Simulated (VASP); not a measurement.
# PtSe2 (P-3m1) in VASP: notebook

The runs below take PtSe2 through single point, with PBE.

All numbers are computed with VASP 6.6.1; they aren't measurements. Logs are shortened: lines on timing, memory, paths and dates and some standing lists are left out, and cuts for length are marked.

## (1) The cell of the first run

The structure is trigonal, space group P-3m1 (No. 164). Conventional cell: a = 3.699 Å, b = 3.699 Å, c = 5.028 Å, α = 90.00°, β = 90.00°, γ = 120.00°. Within 3.3 Å of Pt (site symmetry -3m) lie 6 Se at 2.48 Å. Se (site symmetry 3m) has 3 Pt at 2.48 Å and 6 Se at 3.30 Å within 3.3 Å.

## (2) Single point, PBE

Input file INCAR:

```
SYSTEM = PtSe2
ALGO = Normal ; EDIFF = 1E-6
ENCUT = 500 ; GGA = PE
GGA_COMPAT = .FALSE. ; ISIF = 2
ISMEAR = 0 ; LASPH = .TRUE.
LCHARG = .FALSE. ; LREAL = .FALSE.
LWAVE = .FALSE. ; NBANDS = 18
NELM = 120 ; PREC = Accurate
SIGMA = 0.05
```

Input file KPOINTS:

```
k-points
0
G
  9 9 6
  0 0 0
```

Input file POSCAR:

```
PtSe2
1.0
    3.6990059583      0.0000000000      0.0000000000
   -1.8495029792      3.2034335223      0.0000000000
    0.0000000000      0.0000000000      5.0280258220
Pt Se
1 2
Direct
    0.0000000000      0.0000000000      0.0000000000
    0.3333333333      0.6666666667      0.2500000000
    0.6666666667      0.3333333333      0.7500000000
```

Potentials or basis: VASP PAW PBE potentials, release 64 (Pt, Se).

On the command line:

```console
$ cat potpaw_PBE.64/Pt/POTCAR potpaw_PBE.64/Se/POTCAR > POTCAR
$ mpirun -np 1 vasp_std > vasp.out
```

OUTCAR:

```text
SYSTEM = PtSe2
   EDIFF = 1E-6
   ENCUT = 500
   GGA = PE
   ISIF = 2
   ISMEAR = 0
   LASPH = .TRUE.
   LREAL = .FALSE.
   NELM = 120
   PREC = Accurate

 ion  position               nearest neighbor table
   1  0.000  0.000  0.000-   2 2.48   3 2.48   3 2.48   2 2.48   3 2.48   2 2.48
   2  0.333  0.667  0.250-   1 2.48   1 2.48   1 2.48
   3  0.667  0.333  0.750-   1 2.48   1 2.48   1 2.48

  LATTYP: Found a hexagonal cell.
 ALAT       =     3.6990059583
 C/A-ratio  =     1.3592910849

  Lattice vectors:

 A1 = (   3.6990059583,   0.0000000000,   0.0000000000)
 A2 = (  -1.8495029792,   3.2034335223,   0.0000000000)
 A3 = (   0.0000000000,   0.0000000000,   5.0280258220)

Analysis of symmetry for initial positions (statically):
=====================================================================
 Subroutine PRICEL returns:
 Original cell was already a primitive cell.

 Routine SETGRP: Setting up the symmetry group for a
 hexagonal supercell.

 Subroutine GETGRP returns: Found 12 space group operations
 (whereof 12 operations were pure point group operations)
 out of a pool of 24 trial point group operations.

The static configuration has the point symmetry D_3d.

Analysis of symmetry for dynamics (positions and initial velocities):
=====================================================================
 Subroutine PRICEL returns:
 Original cell was already a primitive cell.

 Routine SETGRP: Setting up the symmetry group for a
 hexagonal supercell.

 Subroutine GETGRP returns: Found 12 space group operations
 (whereof 12 operations were pure point group operations)
 out of a pool of 24 trial point group operations.

The dynamic configuration has the point symmetry D_3d.

 Subroutine INISYM returns: Found 12 space group operations
 (whereof 12 operations are pure point group operations),
 and found     1 'primitive' translations

----------------------------------------------------------------------------------------

                                     Primitive cell

  volume of cell :      59.5797

  direct lattice vectors                    reciprocal lattice vectors
     3.699005958  0.000000000  0.000000000     0.270342901  0.156082527  0.000000000
    -1.849502979  3.203433522  0.000000000     0.000000000  0.312165054  0.000000000
     0.000000000  0.000000000  5.028025822     0.000000000  0.000000000  0.198885216

  length of vectors
     3.699005958  3.699006299  5.028025822     0.312165083  0.312165054  0.198885216

  position of ions in fractional coordinates (direct lattice)
     0.000000000  0.000000000  0.000000000
     0.333333333  0.666666667  0.250000000
     0.666666667  0.333333333  0.750000000

  ion indices of the primitive-cell ions
   primitive index   ion index
                 1           1
                 2           2
                 3           3

----------------------------------------------------------------------------------------

 KPOINTS: k-points

Automatic generation of k-mesh.
 Grid dimensions read from file:
 generate k-points for:    9    9    6

 Generating k-lattice:

  Cartesian coordinates                     Fractional coordinates (reciprocal lattice)
     0.030038100  0.017342503  0.000000000     0.111111111  0.000000000  0.000000000
     0.000000000  0.034685006  0.000000000     0.000000000  0.111111111  0.000000000
     0.000000000  0.000000000  0.033147536     0.000000000  0.000000000  0.166666667

  Length of vectors
     0.034685009  0.034685006  0.033147536

  Shift w.r.t. Gamma in fractional coordinates (k-lattice)
     0.000000000  0.000000000  0.000000000

 Subroutine IBZKPT returns following result:
 ===========================================

 Found     62 irreducible k-points:

 Following reciprocal coordinates:
            Coordinates               Weight
  0.000000  0.000000  0.000000      1.000000
  0.111111 -0.000000  0.000000      6.000000
  0.222222 -0.000000  0.000000      6.000000
  0.333333  0.000000  0.000000      6.000000
  0.444444 -0.000000  0.000000      6.000000
  0.111111  0.111111  0.000000      6.000000
[... 16 lines left out ...]
  0.222222  0.111111  0.166667     12.000000
 -0.111111  0.333333  0.166667     12.000000
 [... further k-points ...]
   k-points           NKPTS =     62   k-points in BZ     NKDIM =     62   number of bands    NBANDS=     18
   number of dos      NEDOS =    301   number of ions     NIONS =      3
   total plane-waves  NPLWV =  31360
   dimension x,y,z NGX =    28 NGY =   28 NGZ =   40
   dimension x,y,z NGXF=    56 NGYF=   56 NGZF=   80
   ions per type =               1   2
   NGX,Y,Z   is equivalent  to a cutoff of  12.58, 12.58, 13.23 a.u.
   NGXF,Y,Z  is equivalent  to a cutoff of  25.17, 25.17, 26.45 a.u.
 SYSTEM =  PtSe2
   PREC   = accura    normal or accurate (medium, high low for compatibility)
   ISTART =      0    job   : 0-new  1-cont  2-samecut
   ICHARG =      2    charge: 1-file 2-atom 10-const
   ISPIN  =      1    spin polarized calculation?
   LNONCOLLINEAR =      F non collinear calculations
   LSORBIT =      F    spin-orbit coupling
   LASPH  =      T    aspherical Exc in radial PAW
   ENCUT  =  500.0 eV  36.75 Ry    6.06 a.u.   6.74  6.74  9.17*2*pi/ulx,y,z
   NELM   =    120;   NELMIN=  2; NELMDL= -5     # of ELM steps
   EDIFF  = 0.1E-05   stopping-criterion for ELM
   LREAL  =      F    real-space projection
   EDIFFG = 0.1E-04   stopping-criterion for IOM
   NSW    =      0    number of steps for IOM
   IBRION =     -1    ionic relax: 0-MD 1-quasi-New 2-CG
   NFREE  =      0    steps in history (QN), initial steepest desc. (CG)
   ISIF   =      2    stress and relaxation
   ISYM   =      2    0-nonsym 1-usesym 2-fastsym
   POTIM  = 0.5000    time-step for ionic-motion
   TEBEG  =    0.0;   TEEND  =   0.0 temperature during run
   PSTRESS=    0.0 pullay stress
   NELECT =      22.0000    total number of electrons
   NUPDOWN=      -1.0000    fix difference up-down
   EMIN   =  10.00;   EMAX   =-10.00  energy-range for DOS
   EFERMI =   0.00;   METHOD = LEGACY
   ISMEAR =     0;   SIGMA  =   0.05  broadening in eV -4-tet -1-fermi 0-gaus
   EFERMI_NEDOS =   21; number of points for ismear=-14 and -15
   IALGO  =     38    algorithm
   IMIX   =      4    mixing-type and parameters
     AMIX     =   0.40;   BMIX     =  1.00
     AMIX_MAG =   1.60;   BMIX_MAG =  1.00
  volume/ion in A,a.u.               =      19.86       134.02
  Fermi-wavevector in a.u.,A,eV,Ry     =   1.174491  2.219466 18.768268  1.379429
  Thomas-Fermi vector in A             =   2.310887
   LORBIT       =      0    0 simple, 1 ext, 2 COOP (PROOUT), +10 PAW based schemes
   GGA     = PE    functional components
   LHFCALC =     F    Hartree Fock is set to
   AEXX    =    0.0000 exact exchange contribution
   IVDW    =     0    specifies the selected vdW correction
   LEPSILON=     F    determine dielectric tensor
   LRPA    =     F    only Hartree local field effects (RPA)
 non-spin polarized calculation
 Gauss-broadening in eV      SIGMA  =   0.05
  energy-cutoff  :      500.00
  volume of cell :       59.58
 maximum number of plane-waves:      1530
 NGX is ok and might be reduce to    28

 number of electron      22.0000001 magnetization

 Free energy of the ion-electron system (eV)
  ---------------------------------------------------
  ext. energy  EPLUGINS =         0.00000000
  ---------------------------------------------------
  free energy    TOTEN  =       -14.11844870 eV

  energy without entropy =      -14.11771456  energy(sigma->0) =      -14.11808163

 E-fermi :   6.8998     XC(G=0): -10.7324

 val. band max:        6.8433615080   @ k =   0.3333   0.3333   0.0000
 cond. band min:       6.9097567566   @ k =   0.0000   0.3333   0.3333
 fundamental gap:      0.0663952487
 Fermi energy:         6.8997985735

 k-point     1 :       0.0000    0.0000    0.0000
  band No.  band energies     occupation
      1      -9.0859      2.00000
      2      -6.1384      2.00000
      3      -0.5641      2.00000
      4       0.1494      2.00000
      5       0.1494      2.00000
      6       2.6603      2.00000
[... 10 lines left out ...]
     17      14.0880      0.00000
     18      18.7169      0.00000

 k-point     2 :       0.1111   -0.0000    0.0000
  band No.  band energies     occupation
      1      -8.9424      2.00000
      2      -6.2062      2.00000
      3      -0.3969      2.00000
      4       0.2418      2.00000
      5       0.2541      2.00000
      6       2.4658      2.00000
[... 10 lines left out ...]
     17      14.5486      0.00000
     18      16.8816      0.00000

 k-point     3 :       0.2222   -0.0000    0.0000
  band No.  band energies     occupation
      1      -8.5381      2.00000
      2      -6.3831      2.00000
      3       0.0421      2.00000
      4       0.4781      2.00000
      5       0.5623      2.00000
      6       1.7116      2.00000
[... 10 lines left out ...]
     17      15.2449      0.00000
     18      15.2709      0.00000

 k-point     4 :       0.3333    0.0000    0.0000
  band No.  band energies     occupation
      1      -7.9607      2.00000
      2      -6.6218      2.00000
      3       0.0913      2.00000
      4       0.7214      2.00000
      5       0.9054      2.00000
      6       1.3429      2.00000
[... 375 lines left out ...]
      4       0.3958      2.00000
      5       0.7365      2.00000
      6       2.0672      2.00000
[... 10 lines left out ...]
     17      14.8602      0.00000
     18      15.5243      0.00000

 k-point    23 :       0.2222    0.1111    0.1667
  band No.  band energies     occupation
      1      -8.0748      2.00000
      2      -6.6758      2.00000
      3       0.2530      2.00000
      4       0.5879      2.00000
      5       0.8478      2.00000
      6       1.6259      2.00000
[... 10 lines left out ...]
     17      15.1329      0.00000
     18      15.6651      0.00000

 k-point    24 :      -0.1111    0.3333    0.1667
  band No.  band energies     occupation
      1      -8.1067      2.00000
      2      -6.6073      2.00000
      3      -0.0453      2.00000
      4       0.5067      2.00000
      5       0.9955      2.00000
      6       1.3829      2.00000
[... 10 lines left out ...]
     17      14.6727      0.00000
     18      16.4690      0.00000

 [... further k-points ...]

------------------------ aborting loop because EDIFF is reached ----------------------------------------

  FORCE on cell =-STRESS in cart. coord.  units (eV):
  Direction    XX          YY          ZZ          XY          YZ          ZX
  --------------------------------------------------------------------------------------
  -------------------------------------------------------------------------------------
  Total        4.2424902      4.2424912      3.1227051     -0.0000000      0.0000000      0.0000000
  in kB      114.0862169    114.0862450     83.9737030     -0.0000000      0.0000000      0.0000000
  external PRESSURE =     104.0487216 kB  Pullay stress =       0.0000000 kB

 VOLUME and BASIS-vectors are now :
 -----------------------------------------------------------------------------
  energy-cutoff  :      500.00
  volume of cell :       59.58
      direct lattice vectors                 reciprocal lattice vectors
     3.699005958  0.000000000  0.000000000     0.270342901  0.156082527  0.000000000
    -1.849502979  3.203433522  0.000000000     0.000000000  0.312165054  0.000000000
     0.000000000  0.000000000  5.028025822     0.000000000  0.000000000  0.198885216

 POSITION                                       TOTAL-FORCE (eV/Angst)
 -----------------------------------------------------------------------------------
      0.00000      0.00000      0.00000        -0.000000     -0.000000      0.000000
     -0.00000      2.13562      1.25701         0.000000      0.000000      0.854577
      1.84950      1.06781      3.77102         0.000000     -0.000000     -0.854577
 -----------------------------------------------------------------------------------
    total drift:                               -0.000000     -0.000000     -0.000000

  FREE ENERGIE OF THE ION-ELECTRON SYSTEM (eV)
  ---------------------------------------------------
  free  energy   TOTEN  =       -14.1184487035 eV

  energy  without entropy=      -14.1177145590  energy(sigma->0) =      -14.11808163
```

Run time: 74 s. Hardware: 1 thread of Intel Xeon 8481C, shared host; peak memory 0.22 GiB.

What came out:

- Free energy: -14.1184 eV
- Pressure: 10.4 GPa
- Largest force: 0.855 eV/Å
- Band gap on the k mesh: zero (bands 11 and 12 overlap by 0.39 eV)

Forces on the atoms (eV/Å):
```
Pt   0.000  0.000  0.000
Se   0.000  0.000  0.855
Se   0.000  0.000 -0.855
```

Stress tensor (GPa, compression positive):
```
11.41  0.00  0.00
 0.00 11.41  0.00
 0.00  0.00  8.40
```

Caveat: the cell stands under pressure; spin-orbit coupling is left out, which moves the levels of the heavy elements.

## (3) Single point, PBE

This run uses another cell than the first one, of 20.47 Å³/atom.

Input file INCAR:

```
SYSTEM = PtSe2
PREC = Accurate
ENCUT = 500
EDIFF = 1E-6
ISMEAR = 0
SIGMA = 0.05
LREAL = .False.
LASPH = .True.
NELM = 120
ALGO = Normal
ISIF = 2
LWAVE = .False.
LCHARG = .False.
GGA = PE
NBANDS = 18
GGA_COMPAT = .False.
```

Input file KPOINTS:

```
Automatic mesh
0
Gamma
  9 9 6
  0 0 0
```

Input file POSCAR:

```
PtSe2
1.0
    3.7363721839      0.0000000000      0.0000000000
   -1.8681860920      3.2357936269      0.0000000000
    0.0000000000      0.0000000000      5.0788173993
Pt Se
1 2
Direct
    0.0000000000      0.0000000000      0.0000000000
    0.3333333333      0.6666666667      0.2500000000
    0.6666666667      0.3333333333      0.7500000000
```

Potentials or basis: VASP PAW PBE potentials, release 64 (Pt, Se).

On the command line:

```console
$ cat potpaw_PBE.64/Pt/POTCAR potpaw_PBE.64/Se/POTCAR > POTCAR
$ mpirun -np 1 vasp_std > vasp.out
```

Wall time 46 s (1 thread of Intel Xeon 8481C, shared host); peak memory 0.22 GiB.

Results (log left out):

- Free energy: -14.2107 eV
- Pressure: 5.9 GPa
- Largest force: 0.460 eV/Å
- Band gap on the k mesh: zero (bands 11 and 12 overlap by 0.38 eV)

Forces on the atoms (eV/Å):
```
Pt   0.000  0.000  0.000
Se   0.000  0.000  0.460
Se   0.000  0.000 -0.460
```

Stress tensor (GPa, compression positive):
```
6.36 0.00 0.00
0.00 6.36 0.00
0.00 0.00 4.94
```

Levels at points of the mesh, in eV from the Fermi level:
```csv
k point,band 9,band 10,band 11,band 12,band 13,band 14
"(0.00, 0.00, 0.00)",-1.12,-1.12,0.34,1.38,1.38,3.57
"(0.00, 0.00, 0.50)",-1.78,-1.55,-1.55,2.21,2.21,4.75
```

Caveat: the cell stands under pressure; spin-orbit coupling is left out, which moves the levels of the heavy elements.

## (4) Single point, PBE

This run uses another cell than the first one, of 19.25 Å³/atom.

Input file INCAR:

```
PREC = Accurate
ENCUT = 500
EDIFF = 1E-6
ISMEAR = 0
SIGMA = 0.05
LREAL = F
LASPH = T
NELM = 120
ALGO = Normal
ISIF = 2
LWAVE = F
LCHARG = T
GGA = PE
LELF = T
LVHAR = T
NBANDS = 18
GGA_COMPAT = F
```

Input file KPOINTS:

```
regular mesh
0
Gamma
  9 9 6
```

Input file POSCAR:

```
PtSe2
1.0
    3.6608691600      0.0000000000      0.0000000000
   -1.8304345800      3.1704060820      0.0000000000
    0.0000000000      0.0000000000      4.9761868120
Pt Se
1 2
Direct
    0.0000000000      0.0000000000      0.0000000000
    0.3333333333      0.6666666667      0.2500000000
    0.6666666667      0.3333333333      0.7500000000
```

On the command line:

```console
$ cat potpaw_PBE.64/Pt/POTCAR potpaw_PBE.64/Se/POTCAR > POTCAR
$ mpirun -np 1 vasp_std > vasp.out
```

It took 56 s on 1 thread of Intel Xeon 8481C, shared host; peak memory 0.21 GiB.

Results (log left out):

| Item | Value |
| --- | --- |
| Free energy | -13.9701 eV |
| Pressure | 15.8 GPa |
| Largest force | 1.304 eV/Å |
| Band gap on the k mesh | zero (bands 11 and 12 overlap by 0.39 eV) |

Forces in eV/Å, atoms in the order of the input:
```
Pt   0.000  0.000  0.000
Se   0.000  0.000  1.304
Se   0.000  0.000 -1.304
```

Stress tensor (GPa, compression positive):
```
17.40  0.00  0.00
 0.00 17.40  0.00
 0.00  0.00 12.48
```

Levels at points of the mesh, in eV from the Fermi level:
```tsv
k point	band 7	band 8	band 9	band 10	band 11	band 12	band 13	band 14	band 15	band 16
(0.00, 0.00, 0.00)	-4.46	-2.85	-1.23	-1.23	0.32	1.45	1.45	3.39	4.50	7.15
(0.00, 0.00, 0.50)	-4.49	-3.26	-1.78	-1.70	-1.70	2.39	2.39	4.66	6.56	6.64
```

Caveat: the cell stands under pressure; spin-orbit coupling is left out, which moves the levels of the heavy elements; forces of over 1 eV/Å act on the atoms, so gaps and moduli don't describe the material at rest.

## (5) Single point, PBE

This run uses another cell than the first one, of 21.08 Å³/atom.

Input file INCAR:

```
SYSTEM = PtSe2
  PREC = Accurate
  ENCUT = 500
  EDIFF = 1E-6
  ISMEAR = 0
  SIGMA = 0.05
  LREAL = .False.
  LASPH = .True.
  NELM = 120
  ALGO = Normal
  ISIF = 2
  LWAVE = .False.
  LCHARG = .False.
  GGA = PE
  NBANDS = 18
  GGA_COMPAT = .False.
```

Input file KPOINTS:

```
regular mesh
0
Gamma
  9 9 6
  0 0 0
```

Input file POSCAR:

```
PtSe2
1.0
    3.7730056198      0.0000000000      0.0000000000
   -1.8865028099      3.2675191169      0.0000000000
    0.0000000000      0.0000000000      5.1286129021
Pt Se
1 2
Direct
    0.0000000000      0.0000000000      0.0000000000
    0.3333333333      0.6666666667      0.2500000000
    0.6666666667      0.3333333333      0.7500000000
```

On the command line:

```console
$ cat potpaw_PBE.64/Pt/POTCAR potpaw_PBE.64/Se/POTCAR > POTCAR
$ mpirun -np 1 vasp_std > vasp.out
```

It took 48 s on 1 thread of Intel Xeon 8481C, shared host; peak memory 0.22 GiB.

It converged, with:

```yaml
Free_energy: -14.2555 eV
Pressure: 2.1 GPa
Largest_force: 0.112 eV/Å
Band_gap_on_the_k_mesh: zero (bands 11 and 12 overlap by 0.37 eV)
```

Forces in eV/Å, atoms in the order of the input:
```
Pt   0.000  0.000  0.000
Se   0.000  0.000  0.112
Se   0.000  0.000 -0.112
```

Stress tensor (GPa, compression positive):
```
2.09 0.00 0.00
0.00 2.09 0.00
0.00 0.00 2.00
```

Levels at points of the mesh, in eV from the Fermi level:
| k point | band 8 | band 9 | band 10 | band 11 | band 12 | band 13 | band 14 | band 15 |
| --- | --- | --- | --- | --- | --- | --- | --- | --- |
| (0.00, 0.00, 0.00) | -2.52 | -1.07 | -1.07 | 0.34 | 1.35 | 1.35 | 3.66 | 3.89 |
| (0.00, 0.00, 0.50) | -2.85 | -1.78 | -1.48 | -1.48 | 2.13 | 2.13 | 4.78 | 6.02 |

Caveat: spin-orbit coupling is left out, which moves the levels of the heavy elements.

## (6) The runs side by side

| cell | gap on the mesh (eV) | pressure (GPa) | largest force (eV/Å) |
| --- | --- | --- | --- |
| a = 3.699, b = 3.699, c = 5.028 Å, angles 90.0, 90.0, 120.0°, 3 atoms | none | 10.4 | 0.85 |
| a = 3.736, b = 3.736, c = 5.079 Å, angles 90.0, 90.0, 120.0°, 3 atoms | none | 5.9 | 0.46 |
| a = 3.661, b = 3.661, c = 4.976 Å, angles 90.0, 90.0, 120.0°, 3 atoms | none | 15.8 | 1.30 |
| a = 3.773, b = 3.773, c = 5.129 Å, angles 90.0, 90.0, 120.0°, 3 atoms | none | 2.1 | 0.11 |

Alike in all rows: task single point; level PBE; potentials or basis VASP PAW PBE potentials, release 64 (Pt, Se); no spin polarisation; k mesh 9 × 9 × 6; cutoff (eV) 500; smearing gaussian 0.05 eV.

Caveats: spin-orbit coupling is left out, which moves the levels of the heavy elements; the cell stands under pressure (at least some runs); forces of over 1 eV/Å act on the atoms, so gaps and moduli don't describe the material at rest (at least some runs).

Total energies depend on the potentials used, so only differences within one code and one set of settings carry meaning.

The gap in the log of VASP goes by the Fermi energy; the results here count the filled bands.